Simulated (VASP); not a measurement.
# WSe2 in VASP: single point with PBEsol

Aim: the single point of WSe2 with PBEsol.

All numbers are computed with VASP 6.6.1; they aren't measurements. Logs are shortened: lines on timing, memory, paths and dates and some standing lists are left out, and cuts for length are marked.

## (1) The cell of the first run

The cell holds a sheet with vacuum, 3 atoms: a = 3.270 Å, b = 3.270 Å, c = 30.520 Å, α = 90.00°, β = 90.00°, γ = 120.00°.

## (2) Single point, PBEsol

Input file INCAR:

```
PREC = Accurate ; ENCUT = 400
EDIFF = 1E-6 ; ISMEAR = 0
SIGMA = 0.03 ; LREAL = False
LASPH = True ; NELM = 120
ALGO = Normal ; ISIF = 2
LWAVE = False ; LCHARG = False
LDIPOL = True ; IDIPOL = 3
DIPOL = 0.5 0.5 0.284 ; GGA = PS
NBANDS = 20 ; GGA_COMPAT = False
NELMDL = -8
```

Input file KPOINTS:

```
Automatic mesh
0
Gamma
  12 12 1
```

Input file POSCAR:

```
WSe2
1.0
    3.2702224606      0.0000000000      0.0000000000
   -1.6351112303      2.8320957269      0.0000000000
    0.0000000000      0.0000000000     30.5199999966
Se W
2 1
Direct
    0.6666666667      0.3333333333      0.2296010403
    0.6666666667      0.3333333333      0.3392062992
    0.3333333333      0.6666666667      0.2844036698
```

Potentials or basis: VASP PAW PBE potentials, release 64 (Se, W_sv).

Launch:

```console
$ cat potpaw_PBE.64/Se/POTCAR potpaw_PBE.64/W_sv/POTCAR > POTCAR
$ mpirun -np 1 vasp_std > vasp.out
```

OUTCAR:

```text
PREC = Accurate
   ENCUT = 400
   EDIFF = 1E-6
   ISMEAR = 0
   LREAL = False
   LASPH = True
   NELM = 120
   ISIF = 2
   GGA = PS
   NELMDL = -8

 ion  position               nearest neighbor table
   1  0.667  0.333  0.230-   3 2.52   3 2.52   3 2.52
   2  0.667  0.333  0.339-   3 2.52   3 2.52   3 2.52
   3  0.333  0.667  0.284-   2 2.52   2 2.52   2 2.52   1 2.52   1 2.52   1 2.52

  LATTYP: Found a hexagonal cell.
 ALAT       =     3.2702224606
 C/A-ratio  =     9.3326984217

  Lattice vectors:

 A1 = (   3.2702224606,   0.0000000000,   0.0000000000)
 A2 = (  -1.6351112303,   2.8320957269,   0.0000000000)
 A3 = (   0.0000000000,   0.0000000000,  30.5199999966)

Analysis of symmetry for initial positions (statically):
=====================================================================
 Subroutine PRICEL returns:
 Original cell was already a primitive cell.

 Routine SETGRP: Setting up the symmetry group for a
 hexagonal supercell.

 Subroutine GETGRP returns: Found 12 space group operations
 (whereof  6 operations were pure point group operations)
 out of a pool of 24 trial point group operations.

The static configuration has the point symmetry C_3v.
 The point group associated with its full space group is D_3h.

Analysis of symmetry for dynamics (positions and initial velocities):
=====================================================================
 Subroutine PRICEL returns:
 Original cell was already a primitive cell.

 Routine SETGRP: Setting up the symmetry group for a
 hexagonal supercell.

 Subroutine GETGRP returns: Found 12 space group operations
 (whereof  6 operations were pure point group operations)
 out of a pool of 24 trial point group operations.

The dynamic configuration has the point symmetry C_3v.
 The point group associated with its full space group is D_3h.

 Subroutine INISYM returns: Found 12 space group operations
 (whereof  6 operations are pure point group operations),
 and found     1 'primitive' translations

----------------------------------------------------------------------------------------

                                     Primitive cell

  volume of cell :     282.6635

  direct lattice vectors                    reciprocal lattice vectors
     3.270222461  0.000000000  0.000000000     0.305789594  0.176547705  0.000000000
    -1.635111230  2.832095727  0.000000000     0.000000000  0.353095409  0.000000000
     0.000000000  0.000000000 30.519999997     0.000000000  0.000000000  0.032765400

  length of vectors
     3.270222461  3.270222461 30.519999997     0.353095409  0.353095409  0.032765400

  position of ions in fractional coordinates (direct lattice)
     0.666666667  0.333333333  0.229601040
     0.666666667  0.333333333  0.339206299
     0.333333333  0.666666667  0.284403670

  ion indices of the primitive-cell ions
   primitive index   ion index
                 1           1
                 2           2
                 3           3

----------------------------------------------------------------------------------------

 KPOINTS: Automatic mesh

Automatic generation of k-mesh.
 Grid dimensions read from file:
 generate k-points for:   12   12    1

 Generating k-lattice:

  Cartesian coordinates                     Fractional coordinates (reciprocal lattice)
     0.025482466  0.014712309  0.000000000     0.083333333 -0.000000000  0.000000000
     0.000000000  0.029424617  0.000000000     0.000000000  0.083333333  0.000000000
     0.000000000  0.000000000  0.032765400     0.000000000  0.000000000  1.000000000

  Length of vectors
     0.029424617  0.029424617  0.032765400

  Shift w.r.t. Gamma in fractional coordinates (k-lattice)
     0.000000000  0.000000000  0.000000000

 Subroutine IBZKPT returns following result:
 ===========================================

 Found     19 irreducible k-points:

 Following reciprocal coordinates:
            Coordinates               Weight
  0.000000  0.000000  0.000000      1.000000
  0.083333 -0.000000  0.000000      6.000000
  0.166667 -0.000000  0.000000      6.000000
  0.250000 -0.000000  0.000000      6.000000
  0.333333 -0.000000  0.000000      6.000000
  0.416667 -0.000000  0.000000      6.000000
[... 11 lines left out ...]
  0.333333  0.250000  0.000000     12.000000
  0.333333  0.333333  0.000000      2.000000
   k-points           NKPTS =     19   k-points in BZ     NKDIM =     19   number of bands    NBANDS=     20
   number of dos      NEDOS =    301   number of ions     NIONS =      3
   total plane-waves  NPLWV = 115200
   dimension x,y,z NGX =    24 NGY =   24 NGZ =  200
   dimension x,y,z NGXF=    48 NGYF=   48 NGZF=  400
   ions per type =               2   1
   NGX,Y,Z   is equivalent  to a cutoff of  12.20, 12.20, 10.89 a.u.
   NGXF,Y,Z  is equivalent  to a cutoff of  24.40, 24.40, 21.79 a.u.
 SYSTEM =  unknown system
   PREC   = accura    normal or accurate (medium, high low for compatibility)
   ISTART =      0    job   : 0-new  1-cont  2-samecut
   ICHARG =      2    charge: 1-file 2-atom 10-const
   ISPIN  =      1    spin polarized calculation?
   LNONCOLLINEAR =      F non collinear calculations
   LSORBIT =      F    spin-orbit coupling
   LASPH  =      T    aspherical Exc in radial PAW
   ENCUT  =  400.0 eV  29.40 Ry    5.42 a.u.   5.33  5.33 49.77*2*pi/ulx,y,z
   NELM   =    120;   NELMIN=  2; NELMDL= -8     # of ELM steps
   EDIFF  = 0.1E-05   stopping-criterion for ELM
   LREAL  =      F    real-space projection
   EDIFFG = 0.1E-04   stopping-criterion for IOM
   NSW    =      0    number of steps for IOM
   IBRION =     -1    ionic relax: 0-MD 1-quasi-New 2-CG
   NFREE  =      0    steps in history (QN), initial steepest desc. (CG)
   ISIF   =      2    stress and relaxation
   ISYM   =      2    0-nonsym 1-usesym 2-fastsym
   POTIM  = 0.5000    time-step for ionic-motion
   TEBEG  =    0.0;   TEEND  =   0.0 temperature during run
   PSTRESS=    0.0 pullay stress
   NELECT =      26.0000    total number of electrons
   NUPDOWN=      -1.0000    fix difference up-down
   EMIN   =  10.00;   EMAX   =-10.00  energy-range for DOS
   EFERMI =   0.00;   METHOD = LEGACY
   ISMEAR =     0;   SIGMA  =   0.03  broadening in eV -4-tet -1-fermi 0-gaus
   EFERMI_NEDOS =   21; number of points for ismear=-14 and -15
   IALGO  =     38    algorithm
   IMIX   =      4    mixing-type and parameters
     AMIX     =   0.40;   BMIX     =  1.00
     AMIX_MAG =   1.60;   BMIX_MAG =  1.00
  volume/ion in A,a.u.               =      94.22       635.84
  Fermi-wavevector in a.u.,A,eV,Ry     =   0.738997  1.396502  7.430368  0.546117
  Thomas-Fermi vector in A             =   1.833054
   LORBIT       =      0    0 simple, 1 ext, 2 COOP (PROOUT), +10 PAW based schemes
   GGA     = PS    functional components
   LHFCALC =     F    Hartree Fock is set to
   AEXX    =    0.0000 exact exchange contribution
   IVDW    =     0    specifies the selected vdW correction
   LEPSILON=     F    determine dielectric tensor
   LRPA    =     F    only Hartree local field effects (RPA)
 non-spin polarized calculation
 Gauss-broadening in eV      SIGMA  =   0.03
  energy-cutoff  :      400.00
  volume of cell :      282.66
 maximum number of plane-waves:      5187
 NGX is ok and might be reduce to    24

 dipolmoment           0.000000      0.000000     -0.000018 electrons x Angstroem

 number of electron      25.9999999 magnetization

 dipolmoment           0.000000      0.000000      0.000004 electrons x Angstroem

 Free energy of the ion-electron system (eV)
  ---------------------------------------------------
  ext. energy  EPLUGINS =         0.00000000
  ---------------------------------------------------
  free energy    TOTEN  =       -23.23413309 eV

  energy without entropy =      -23.23413309  energy(sigma->0) =      -23.23413309

 E-fermi :  -2.5894     XC(G=0):  -2.6671

 val. band max:       -2.7822939668   @ k =   0.3333   0.3333   0.0000
 cond. band min:      -1.0932654767   @ k =   0.1667   0.1667   0.0000
 fundamental gap:      1.6890284901
 Fermi energy:        -2.5893809778

 k-point     1 :       0.0000    0.0000    0.0000
  band No.  band energies     occupation
      1     -76.7269      2.00000
      2     -40.9920      2.00000
      3     -40.8414      2.00000
      4     -40.8414      2.00000
      5     -17.6843      2.00000
      6     -16.3824      2.00000
[... 12 lines left out ...]
     19       2.0483      0.00000
     20       2.3701      0.00000

 k-point     2 :       0.0833   -0.0000    0.0000
  band No.  band energies     occupation
      1     -76.7262      2.00000
      2     -40.9888      2.00000
      3     -40.8584      2.00000
      4     -40.8453      2.00000
      5     -17.5759      2.00000
      6     -16.3281      2.00000
[... 12 lines left out ...]
     19       2.1880      0.00000
     20       2.5347      0.00000

 k-point     3 :       0.1667   -0.0000    0.0000
  band No.  band energies     occupation
      1     -76.7241      2.00000
      2     -40.9798      2.00000
      3     -40.9048      2.00000
      4     -40.8562      2.00000
      5     -17.2649      2.00000
      6     -16.1728      2.00000
[... 12 lines left out ...]
     19       2.5840      0.00000
     20       2.9409      0.00000

 k-point     4 :       0.2500   -0.0000    0.0000
  band No.  band energies     occupation
      1     -76.7212      2.00000
      2     -40.9676      2.00000
      3     -40.9676      2.00000
      4     -40.8710      2.00000
      5     -16.7960      2.00000
      6     -15.9410      2.00000
[... 314 lines left out ...]
 k-point    18 :       0.3333    0.2500    0.0000
  band No.  band energies     occupation
      1     -76.7145      2.00000
      2     -41.0480      2.00000
      3     -40.9727      2.00000
      4     -40.9386      2.00000
      5     -15.3756      2.00000
      6     -15.2458      2.00000
[... 12 lines left out ...]
     19       4.3800      0.00000
     20       5.6882      0.00000

 k-point    19 :       0.3333    0.3333    0.0000
  band No.  band energies     occupation
      1     -76.7141      2.00000
      2     -41.0285      2.00000
      3     -41.0026      2.00000
      4     -40.9369      2.00000
      5     -15.2816      2.00000
      6     -15.1957      2.00000
[... 12 lines left out ...]
     19       3.7478      0.00000
     20       5.9313      0.00000

------------------------ aborting loop because EDIFF is reached ----------------------------------------

 vacuum level on the upper side and lower side of the slab       (xc-potential included)        -0.008        -0.008

  FORCE on cell =-STRESS in cart. coord.  units (eV):
  Direction    XX          YY          ZZ          XY          YZ          ZX
  --------------------------------------------------------------------------------------
  -------------------------------------------------------------------------------------
  Total        0.1261851      0.1261851      0.1878407      0.0000000      0.0000000      0.0000000
  in kB        0.7152353      0.7152353      1.0647078      0.0000000      0.0000000      0.0000000
  external PRESSURE =       0.8317261 kB  Pullay stress =       0.0000000 kB

 VOLUME and BASIS-vectors are now :
 -----------------------------------------------------------------------------
  energy-cutoff  :      400.00
  volume of cell :      282.66
      direct lattice vectors                 reciprocal lattice vectors
     3.270222461  0.000000000  0.000000000     0.305789594  0.176547705  0.000000000
    -1.635111230  2.832095727  0.000000000     0.000000000  0.353095409  0.000000000
     0.000000000  0.000000000 30.519999997     0.000000000  0.000000000  0.032765400

 POSITION                                       TOTAL-FORCE (eV/Angst)
 -----------------------------------------------------------------------------------
      1.63511      0.94403      7.00742         0.000000     -0.000000     -0.064324
      1.63511      0.94403     10.35258         0.000000     -0.000000      0.064324
     -0.00000      1.88806      8.68000        -0.000000      0.000000      0.000000
 -----------------------------------------------------------------------------------
    total drift:                                0.000000     -0.000000      0.000204

  FREE ENERGIE OF THE ION-ELECTRON SYSTEM (eV)
  ---------------------------------------------------
  free  energy   TOTEN  =       -23.2341330898 eV

  energy  without entropy=      -23.2341330898  energy(sigma->0) =      -23.23413309

 vacuum level on the upper side and lower side of the slab         2.348         2.348
```

It took 2.6 min on 1 thread of Intel Xeon 8259CL, shared host; peak memory 0.35 GiB.

Results:

```yaml
Free_energy: -23.2341 eV
Largest_force: 0.064 eV/Å
Band_gap_on_the_k_mesh: 1.69 eV
```

Forces on the atoms (eV/Å):
```
Se   0.000  0.000 -0.064
Se   0.000  0.000  0.064
W    0.000  0.000  0.000
```

Caveat: the PAW data sets were made with another functional, which shifts forces and pressure a little; spin-orbit coupling is left out, which moves the levels of the heavy elements.
